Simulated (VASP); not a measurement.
The system is Rb3Ba.

```
CELL_PARAMETERS angstrom
0.00000 5.51443 5.51443
5.51443 0.00000 5.51443
5.51443 5.51443 0.00000
ATOMIC_POSITIONS crystal
Rb 0.25000 0.25000 0.25000
Rb 0.75000 0.75000 0.75000
Rb 0.50000 0.50000 0.50000
Ba 0.00000 0.00000 0.00000
```

* Program: VASP 6.6.1
* Task: relaxation of volume and atoms at fixed shape
* Functional: LDA
* Potentials or basis: VASP PAW LDA potentials, release 64 (Rb_sv, Ba_sv)
* Cutoff: 500 eV
* k mesh: 4 × 4 × 4
* Occupations: fermi-dirac, width 0.05 eV
* Spin: no spin polarisation

At the start: pressure -0.6 GPa; volume 83.84 Å³/atom.

Q: How do energy, volume and symmetry change on relaxing?

A: Over 4 steps the energy falls by 24.0 meV/atom and the volume is 71.37 Å³/atom (-14.9 %); space group Fm-3m (No. 225, to 0.1 Å) before and after.

The path:
| step | energy change (eV) | largest force (eV/Å) | pressure (GPa) | volume (Å³) |
| --- | --- | --- | --- | --- |
| 1 | 0.0000 | 0.0000 | -0.56 | 335.38 |
| 2 | -0.0438 | 0.0000 | -0.44 | 321.37 |
| 3 | -0.0929 | 0.0000 | -0.12 | 294.13 |
| 4 | -0.0958 | 0.0000 | 0.01 | 285.48 |

Final structure:
```cif
data_structure
_symmetry_space_group_name_H-M 'P 1'
_symmetry_Int_Tables_number 1
_cell_length_a 7.3909
_cell_length_b 7.3909
_cell_length_c 7.3909
_cell_angle_alpha 60.000
_cell_angle_beta 60.000
_cell_angle_gamma 60.000
_cell_volume 285.48
loop_
_atom_site_label
_atom_site_type_symbol
_atom_site_fract_x
_atom_site_fract_y
_atom_site_fract_z
_atom_site_occupancy
Rb1 Rb 0.25000 0.25000 0.25000 1
Rb2 Rb 0.75000 0.75000 0.75000 1
Rb3 Rb 0.50000 0.50000 0.50000 1
Ba1 Ba 0.00000 0.00000 0.00000 1
```

The LDA cell relaxation behind this (4 atoms in its input) needed 3.3 min of wall time on one MPI rank of Intel Xeon 8481C. The command was `mpirun -np 1 vasp_std > vasp.out`. The host was shared with other jobs, which can slow a run.
